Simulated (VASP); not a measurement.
# SiGe (P6_3mc) in VASP: a series of runs

SiGe is run at these levels: r2SCAN; tasks: single point, relaxation of cell and atoms.

Program: VASP 6.6.1. These are calculated values, not measurements. Logs are shortened: lines on timing, memory, paths and dates and some standing lists are left out, and cuts for length are marked.

## 1. The cell of the first run

Symmetry: P6_3mc, No. 186, hexagonal system. Conventional cell: a = 3.904 Å, b = 3.904 Å, c = 6.451 Å, α = 90.00°, β = 90.00°, γ = 120.00°. Si (site symmetry 3m) has 4 Ge at 2.40 to 2.41 Å within 3.2 Å. Within 3.2 Å of Ge (site symmetry 3m) lie 4 Si at 2.40 to 2.41 Å.

## 2. Single point, r2SCAN

POSCAR reads:

```
SiGe
1.0
    3.9044512986      0.0000000000      0.0000000000
   -1.9522256493      3.3813540124      0.0000000000
    0.0000000000      0.0000000000      6.4507830000
Si Ge
2 2
Direct
    0.6666666700      0.3333333300      0.8746070000
    0.3333333300      0.6666666700      0.3746070000
    0.6666666700      0.3333333300      0.5003920000
    0.3333333300      0.6666666700      0.0003920000
```

INCAR.step1 reads:

```
SYSTEM = SiGe
  PREC = Accurate
  ENCUT = 550
  ISMEAR = 0
  SIGMA = 0.1
  LREAL = .FALSE.
  LASPH = .TRUE.
  NELM = 120
  NBANDS = 26
  GGA = PE
  ALGO = Normal
  EDIFF = 1E-5
  LWAVE = .TRUE.
  LCHARG = .FALSE.
  GGA_COMPAT = .FALSE.
```

INCAR.step2 reads:

```
SYSTEM = SiGe
  PREC = Accurate
  ENCUT = 550
  EDIFF = 1E-6
  ISMEAR = 0
  SIGMA = 0.1
  LREAL = .FALSE.
  LASPH = .TRUE.
  NELM = 120
  ALGO = Normal
  ISIF = 2
  LWAVE = .FALSE.
  LCHARG = .TRUE.
  METAGGA = R2SCAN
  LMIXTAU = .TRUE.
  LELF = .TRUE.
  LVHAR = .TRUE.
  NBANDS = 26
  ISTART = 1
  GGA_COMPAT = .FALSE.
```

KPOINTS reads:

```
Automatic mesh
0
G
  6 6 4
  0 0 0
```

Potentials or basis: VASP PAW PBE potentials, release 64 (Si, Ge_d).

Started as:

```sh
$ cat potpaw_PBE.64/Si/POTCAR potpaw_PBE.64/Ge_d/POTCAR > POTCAR
$ cp INCAR.step1 INCAR
$ mpirun -np 1 vasp_std > vasp.out
$ cp INCAR.step2 INCAR
$ mpirun -np 1 vasp_std > vasp.out
```

OUTCAR:

```text
SYSTEM = SiGe
   PREC = Accurate
   ENCUT = 550
   EDIFF = 1E-6
   ISMEAR = 0
   LREAL = .FALSE.
   LASPH = .TRUE.
   NELM = 120
   ISIF = 2
   METAGGA = R2SCAN
   ISTART = 1

 ion  position               nearest neighbor table
   1  0.667  0.333  0.875-   4 2.40   4 2.40   4 2.40   3 2.41
   2  0.333  0.667  0.375-   3 2.40   3 2.40   3 2.40   4 2.41
   3  0.667  0.333  0.500-   2 2.40   2 2.40   2 2.40   1 2.41
   4  0.333  0.667  0.000-   1 2.40   1 2.40   1 2.40   2 2.41

  LATTYP: Found a hexagonal cell.
 ALAT       =     3.9044512986
 C/A-ratio  =     1.6521612146

  Lattice vectors:

 A1 = (   3.9044512986,   0.0000000000,   0.0000000000)
 A2 = (  -1.9522256493,   3.3813540124,   0.0000000000)
 A3 = (   0.0000000000,   0.0000000000,   6.4507830000)

Analysis of symmetry for initial positions (statically):
=====================================================================
 Subroutine PRICEL returns:
 Original cell was already a primitive cell.

 Routine SETGRP: Setting up the symmetry group for a
 hexagonal supercell.

 Subroutine GETGRP returns: Found 12 space group operations
 (whereof  6 operations were pure point group operations)
 out of a pool of 24 trial point group operations.

The static configuration has the point symmetry C_3v.
 The point group associated with its full space group is C_6v.

Analysis of symmetry for dynamics (positions and initial velocities):
=====================================================================
 Subroutine PRICEL returns:
 Original cell was already a primitive cell.

 Routine SETGRP: Setting up the symmetry group for a
 hexagonal supercell.

 Subroutine GETGRP returns: Found 12 space group operations
 (whereof  6 operations were pure point group operations)
 out of a pool of 24 trial point group operations.

The dynamic configuration has the point symmetry C_3v.
 The point group associated with its full space group is C_6v.

 Subroutine INISYM returns: Found 12 space group operations
 (whereof  6 operations are pure point group operations),
 and found     1 'primitive' translations

----------------------------------------------------------------------------------------

                                     Primitive cell

  volume of cell :      85.1654

  direct lattice vectors                    reciprocal lattice vectors
     3.904451299  0.000000000  0.000000000     0.256117934  0.147869758  0.000000000
    -1.952225649  3.381354012  0.000000000     0.000000000  0.295739516  0.000000000
     0.000000000  0.000000000  6.450783000     0.000000000  0.000000000  0.155019941

  length of vectors
     3.904451299  3.904451299  6.450783000     0.295739516  0.295739516  0.155019941

  position of ions in fractional coordinates (direct lattice)
     0.666666670  0.333333330  0.874607000
     0.333333330  0.666666670  0.374607000
     0.666666670  0.333333330  0.500392000
     0.333333330  0.666666670  0.000392000

  ion indices of the primitive-cell ions
   primitive index   ion index
                 1           1
                 2           2
                 3           3
                 4           4

----------------------------------------------------------------------------------------

 KPOINTS: Automatic mesh

Automatic generation of k-mesh.
 Grid dimensions read from file:
 generate k-points for:    6    6    4

 Generating k-lattice:

  Cartesian coordinates                     Fractional coordinates (reciprocal lattice)
     0.042686322  0.024644960  0.000000000     0.166666667  0.000000000  0.000000000
     0.000000000  0.049289919  0.000000000     0.000000000  0.166666667  0.000000000
     0.000000000  0.000000000  0.038754985     0.000000000  0.000000000  0.250000000

  Length of vectors
     0.049289919  0.049289919  0.038754985

  Shift w.r.t. Gamma in fractional coordinates (k-lattice)
     0.000000000  0.000000000  0.000000000

 Subroutine IBZKPT returns following result:
 ===========================================

 Found     21 irreducible k-points:

 Following reciprocal coordinates:
            Coordinates               Weight
  0.000000  0.000000  0.000000      1.000000
  0.166667  0.000000  0.000000      6.000000
  0.333333  0.000000  0.000000      6.000000
  0.500000  0.000000  0.000000      3.000000
  0.166667  0.166667  0.000000      6.000000
  0.333333  0.166667  0.000000     12.000000
[... 13 lines left out ...]
  0.333333  0.166667  0.500000     12.000000
  0.333333  0.333333  0.500000      2.000000
   k-points           NKPTS =     21   k-points in BZ     NKDIM =     21   number of bands    NBANDS=     26
   number of dos      NEDOS =    301   number of ions     NIONS =      4
   total plane-waves  NPLWV =  45000
   dimension x,y,z NGX =    30 NGY =   30 NGZ =   50
   dimension x,y,z NGXF=    60 NGYF=   60 NGZF=  100
   ions per type =               2   2
   NGX,Y,Z   is equivalent  to a cutoff of  12.77, 12.77, 12.89 a.u.
[... 36 lines left out ...]
   METAGGA = R2SCAN    functional components
   LHFCALC =     F    Hartree Fock is set to
   AEXX    =    0.0000 exact exchange contribution
   IVDW    =     0    specifies the selected vdW correction
   LEPSILON=     F    determine dielectric tensor
   LRPA    =     F    only Hartree local field effects (RPA)
 non-spin polarized calculation
 Gauss-broadening in eV      SIGMA  =   0.10
  energy-cutoff  :      550.00
  volume of cell :       85.17
 maximum number of plane-waves:      2539
 NGX is ok and might be reduce to    30
   NGX = 15   NGY = 15   NGZ = 25

 number of electron      36.0000013 magnetization

 Free energy of the ion-electron system (eV)
  ---------------------------------------------------
  ext. energy  EPLUGINS =         0.00000000
  ---------------------------------------------------
  free energy    TOTEN  =       -45.14769252 eV

  energy without entropy =      -45.14769249  energy(sigma->0) =      -45.14769250

 E-fermi :   5.8068     XC(G=0): -10.3733

 val. band max:        5.4794912523   @ k =   0.0000   0.0000   0.0000
 cond. band min:       6.1400226341   @ k =   0.5000   0.0000   0.0000
 fundamental gap:      0.6605313818
 Fermi energy:         5.8068124363

 k-point     1 :       0.0000    0.0000    0.0000
  band No.  band energies     occupation
      1     -19.7422      2.00000
      2     -19.7422      2.00000
      3     -19.7373      2.00000
      4     -19.7373      2.00000
      5     -19.7339      2.00000
      6     -19.7339      2.00000
[... 18 lines left out ...]
     25      10.0630      0.00000
     26      12.4423      0.00000

 k-point     2 :       0.1667    0.0000    0.0000
  band No.  band energies     occupation
      1     -19.7425      2.00000
      2     -19.7407      2.00000
      3     -19.7378      2.00000
      4     -19.7358      2.00000
      5     -19.7331      2.00000
      6     -19.7321      2.00000
[... 18 lines left out ...]
     25      11.1129      0.00000
     26      11.2598      0.00000

 k-point     3 :       0.3333    0.0000    0.0000
  band No.  band energies     occupation
      1     -19.7443      2.00000
      2     -19.7392      2.00000
      3     -19.7374      2.00000
      4     -19.7334      2.00000
      5     -19.7305      2.00000
      6     -19.7287      2.00000
[... 18 lines left out ...]
     25      12.6685      0.00000
     26      13.4203      0.00000

 k-point     4 :       0.5000    0.0000    0.0000
  band No.  band energies     occupation
      1     -19.7454      2.00000
      2     -19.7399      2.00000
      3     -19.7360      2.00000
      4     -19.7325      2.00000
      5     -19.7290      2.00000
      6     -19.7272      2.00000
[... 18 lines left out ...]
     25      12.9427      0.00000
     26      14.2292      0.00000
[... 409 lines left out ...]
      1     -19.7421      2.00000
      2     -19.7421      2.00000
      3     -19.7342      2.00000
      4     -19.7342      2.00000
      5     -19.7314      2.00000
      6     -19.7314      2.00000
[... 18 lines left out ...]
     25      11.5017      0.00000
     26      11.5017      0.00000

 k-point    20 :       0.3333    0.1667    0.5000
  band No.  band energies     occupation
      1     -19.7424      2.00000
      2     -19.7424      2.00000
      3     -19.7322      2.00000
      4     -19.7322      2.00000
      5     -19.7301      2.00000
      6     -19.7301      2.00000
[... 18 lines left out ...]
     25      12.7471      0.00000
     26      12.7471      0.00000

 k-point    21 :       0.3333    0.3333    0.5000
  band No.  band energies     occupation
      1     -19.7414      2.00000
      2     -19.7414      2.00000
      3     -19.7312      2.00000
      4     -19.7312      2.00000
      5     -19.7310      2.00000
      6     -19.7310      2.00000
[... 18 lines left out ...]
     25      12.7475      0.00000
     26      12.7476      0.00000

------------------------ aborting loop because EDIFF is reached ----------------------------------------

  FORCE on cell =-STRESS in cart. coord.  units (eV):
  Direction    XX          YY          ZZ          XY          YZ          ZX
  --------------------------------------------------------------------------------------
  -------------------------------------------------------------------------------------
  Total        0.0489818      0.0489818     -0.0556683      0.0000000      0.0000000      0.0000000
  in kB        0.9214725      0.9214725     -1.0472614      0.0000000      0.0000000      0.0000000
  external PRESSURE =       0.2652278 kB  Pullay stress =       0.0000000 kB

 VOLUME and BASIS-vectors are now :
 -----------------------------------------------------------------------------
  energy-cutoff  :      550.00
  volume of cell :       85.17
      direct lattice vectors                 reciprocal lattice vectors
     3.904451299  0.000000000  0.000000000     0.256117934  0.147869758  0.000000000
    -1.952225649  3.381354012  0.000000000     0.000000000  0.295739516  0.000000000
     0.000000000  0.000000000  6.450783000     0.000000000  0.000000000  0.155019941

 POSITION                                       TOTAL-FORCE (eV/Angst)
 -----------------------------------------------------------------------------------
      1.95223      1.12712      5.64190         0.000000     -0.000000     -0.007430
     -0.00000      2.25424      2.41651         0.000000      0.000000     -0.007430
      1.95223      1.12712      3.22792        -0.000000     -0.000000      0.007430
     -0.00000      2.25424      0.00253         0.000000      0.000000      0.007430
 -----------------------------------------------------------------------------------
    total drift:                                0.000001     -0.000001     -0.018912

  FREE ENERGIE OF THE ION-ELECTRON SYSTEM (eV)
  ---------------------------------------------------
  free  energy   TOTEN  =       -45.1476925213 eV

  energy  without entropy=      -45.1476924862  energy(sigma->0) =      -45.14769250
```

Run time: 4.1 min. Hardware: 1 thread of Intel Xeon 8259CL, shared host; peak memory 0.23 GiB.

What came out:

```yaml
Free_energy: -45.1477 eV
Pressure: 0.0 GPa
Largest_force: 0.007 eV/Å
Band_gap_on_the_k_mesh: 0.66 eV (least direct gap 0.78 eV)
```

Forces in eV/Å, atoms in the order of the input:
```
Si   0.000  0.000 -0.007
Si   0.000  0.000 -0.007
Ge   0.000  0.000  0.007
Ge   0.000  0.000  0.007
```

Stress tensor (GPa, compression positive):
```
 0.09  0.00  0.00
 0.00  0.09  0.00
 0.00  0.00 -0.10
```

Caveat: semilocal functionals underestimate gaps, and a narrow one can read as zero; the PAW data sets were made with another functional, which shifts forces and pressure a little.

## 3. Single point, r2SCAN

POSCAR reads:

```
SiGe
1.0
    3.9043777186      0.0000000000      0.0000000000
   -1.9521888593      3.3812902903      0.0000000000
    0.0000000000      0.0000000000      6.4536795799
Si Ge
2 2
Direct
    0.6666666667      0.3333333333      0.8744661406
    0.3333333333      0.6666666667      0.3744661406
    0.6666666667      0.3333333333      0.5005328594
    0.3333333333      0.6666666667      0.0005328594
```

INCAR.step1 reads:

```
PREC     = Accurate       # precision mode
ENCUT    = 550            # plane-wave cutoff, eV
ISMEAR   = 0              # smearing method
SIGMA    = 0.02           # smearing width, eV
LREAL    = False          # projectors in reciprocal space
LASPH    = True           # aspherical terms in the spheres
NELM     = 120            # most SCF steps
NBANDS   = 26             # bands
GGA      = PE             # functional
ALGO     = Normal         # electronic algorithm
EDIFF    = 1E-5           # SCF threshold, eV
LWAVE    = True           # write WAVECAR
LCHARG   = False          # write CHGCAR
GGA_COMPAT= False
```

INCAR.step2 reads:

```
PREC     = Accurate       # precision mode
ENCUT    = 550            # plane-wave cutoff, eV
EDIFF    = 1E-6           # SCF threshold, eV
ISMEAR   = 0              # smearing method
SIGMA    = 0.02           # smearing width, eV
LREAL    = False          # projectors in reciprocal space
LASPH    = True           # aspherical terms in the spheres
NELM     = 120            # most SCF steps
ALGO     = Normal         # electronic algorithm
ISIF     = 2              # what is computed and relaxed
LWAVE    = False          # write WAVECAR
LCHARG   = True           # write CHGCAR
METAGGA  = R2SCAN         # meta-GGA
LMIXTAU  = True         
LELF     = True           # ELF
LVHAR    = True         
NBANDS   = 26             # bands
ISTART   = 1            
GGA_COMPAT= False
```

KPOINTS reads:

```
regular mesh
0
Gamma
  12 12 4
```

Potentials or basis: VASP PAW PBE potentials, release 64 (Si, Ge_d).

Started as:

```sh
$ cat potpaw_PBE.64/Si/POTCAR potpaw_PBE.64/Ge_d/POTCAR > POTCAR
$ cp INCAR.step1 INCAR
$ mpirun -np 1 vasp_std > vasp.out
$ cp INCAR.step2 INCAR
$ mpirun -np 1 vasp_std > vasp.out
```

It took 9.4 min on 1 thread of Intel Xeon 8259CL, shared host; peak memory 0.29 GiB.

Results (log left out):

```
Free energy            : -45.1763 eV
Pressure               : 0.0 GPa
Largest force          : 0.006 eV/Å
Band gap on the k mesh : 0.66 eV (least direct gap 0.78 eV)
```

Forces in eV/Å, atoms in the order of the input:
```
Si   0.000  0.000  0.006
Si   0.000  0.000  0.006
Ge   0.000  0.000 -0.006
Ge   0.000  0.000 -0.006
```

Levels at points of the mesh, in eV from the valence-band top:
| k point | band 15 | band 16 | band 17 | band 18 | band 19 | band 20 | band 21 | band 22 |
| --- | --- | --- | --- | --- | --- | --- | --- | --- |
| (0.00, 0.00, 0.00) | -1.66 | -0.34 | 0.00 | 0.00 | 0.78 | 1.91 | 2.23 | 2.23 |
| (0.50, 0.00, 0.00) | -4.92 | -3.32 | -3.09 | -1.61 | 0.66 | 2.33 | 3.54 | 3.60 |
| (0.00, 0.00, 0.50) | -1.01 | -1.01 | -1.01 | -1.01 | 1.58 | 1.58 | 3.34 | 3.34 |
| (0.50, 0.00, 0.50) | -2.71 | -2.71 | -2.63 | -2.63 | 0.93 | 0.93 | 2.11 | 2.11 |

Caveat: semilocal functionals underestimate gaps, and a narrow one can read as zero; the PAW data sets were made with another functional, which shifts forces and pressure a little. A k mesh can miss the band edges.

## 4. Relaxation of cell and atoms, r2SCAN

POSCAR reads:

```
SiGe
1.0
    3.9044512986      0.0000000000      0.0000000000
   -1.9522256493      3.3813540124      0.0000000000
    0.0000000000      0.0000000000      6.4507830000
Si Ge
2 2
Direct
    0.6666666700      0.3333333300      0.8746070000
    0.3333333300      0.6666666700      0.3746070000
    0.6666666700      0.3333333300      0.5003920000
    0.3333333300      0.6666666700      0.0003920000
```

INCAR.step1 reads:

```
PREC = Accurate
ENCUT = 550
ISMEAR = 0
SIGMA = 0.02
LREAL = F
LASPH = T
NELM = 120
GGA = PE
ALGO = Normal
EDIFF = 1E-5
LWAVE = T
LCHARG = F
GGA_COMPAT = F
IBRION = 2
ISIF = 3
EDIFFG = -0.005
NELMIN = 4
NSW = 100
```

INCAR.step2 reads:

```
PREC = Accurate
ENCUT = 550
EDIFF = 1E-7
ISMEAR = 0
SIGMA = 0.02
LREAL = F
LASPH = T
NELM = 120
ALGO = Normal
ISIF = 3
LWAVE = F
LCHARG = F
METAGGA = R2SCAN
LMIXTAU = T
IBRION = 2
NSW = 100
EDIFFG = -0.01
ISTART = 1
GGA_COMPAT = F
NELMIN = 4
```

KPOINTS is that of step 3.

Started as:

```sh
$ cat potpaw_PBE.64/Si/POTCAR potpaw_PBE.64/Ge_d/POTCAR > POTCAR
$ cp INCAR.step1 INCAR
$ mpirun -np 1 vasp_std > vasp.out
$ cp INCAR.step2 INCAR
$ mpirun -np 1 vasp_std > vasp.out
```

Wall time 26 min (1 thread of Intel Xeon 8259CL, shared host); peak memory 0.29 GiB.

It converged, with:

* Free energy: -45.1763 eV
* Relaxed volume: 21.30 Å³/atom
* Relaxed cell: a = 3.905 Å, b = 3.905 Å, c = 6.452 Å, α = 90.00°, β = 90.00°, γ = 120.00°
* Space group after relaxing (to 0.1 Å): P6_3mc (No. 186)
* Energy gained by relaxing: 0.0 meV/atom
* Ionic steps: 2
* Pressure after relaxing: 0.0 GPa
* Band gap on the k mesh: 0.66 eV (least direct gap 0.77 eV)

Forces on the atoms (eV/Å):
```
Si   0.000  0.000  0.003
Si   0.000  0.000  0.003
Ge   0.000  0.000 -0.003
Ge   0.000  0.000 -0.003
```

Final structure:
```xyz
4
Lattice="3.9048 0.0000 0.0000 -1.9524 3.3816 0.0000 0.0000 0.0000 6.4516" Properties=species:S:1:pos:R:3 pbc="T T T"
Si    1.9524    1.1272    5.6419
Si    0.0000    2.2544    2.4162
Ge    1.9524    1.1272    3.2289
Ge    0.0000    2.2544    0.0032
```

Levels at points of the mesh, in eV from the valence-band top:
```
           k point  band 16  band 17  band 18  band 19  band 20  band 21
(0.00, 0.00, 0.00)    -0.33     0.00     0.00     0.77     1.92     2.23
(0.50, 0.00, 0.00)    -3.32    -3.09    -1.61     0.66     2.33     3.55
(0.00, 0.00, 0.50)    -1.01    -1.01    -1.01     1.58     1.58     3.34
(0.50, 0.00, 0.50)    -2.71    -2.63    -2.63     0.93     0.93     2.12
```

Caveat: semilocal functionals underestimate gaps, and a narrow one can read as zero; the PAW data sets were made with another functional, which shifts forces and pressure a little. A k mesh can miss the band edges.

## 5. Summary

```csv
task,cell,k mesh,smearing,gap on the mesh (eV),pressure (GPa),largest force (eV/Å)
single point,"a = 3.904, b = 3.904, c = 6.451 Å, angles 90.0, 90.0, 120.0°, 4 atoms, atomic positions A",6 × 6 × 4,gaussian 0.1 eV,0.66,0.0,0.01
single point,"a = 3.904, b = 3.904, c = 6.454 Å, angles 90.0, 90.0, 120.0°, 4 atoms, atomic positions B",12 × 12 × 4,gaussian 0.02 eV,0.66,0.0,0.01
relaxation of cell and atoms,"relaxed from a = 3.904, b = 3.904, c = 6.451 Å, angles 90.0, 90.0, 120.0°, 4 atoms, atomic positions A",12 × 12 × 4,gaussian 0.02 eV,0.66,0.0,-
```

Alike in all rows: level r2SCAN; potentials or basis VASP PAW PBE potentials, release 64 (Si, Ge_d); no spin polarisation; cutoff (eV) 550.

Caveats: semilocal functionals underestimate gaps, and a narrow one can read as zero; the PAW data sets were made with another functional, which shifts forces and pressure a little.

Total energies depend on the potentials used, so only differences within one code and one set of settings carry meaning.
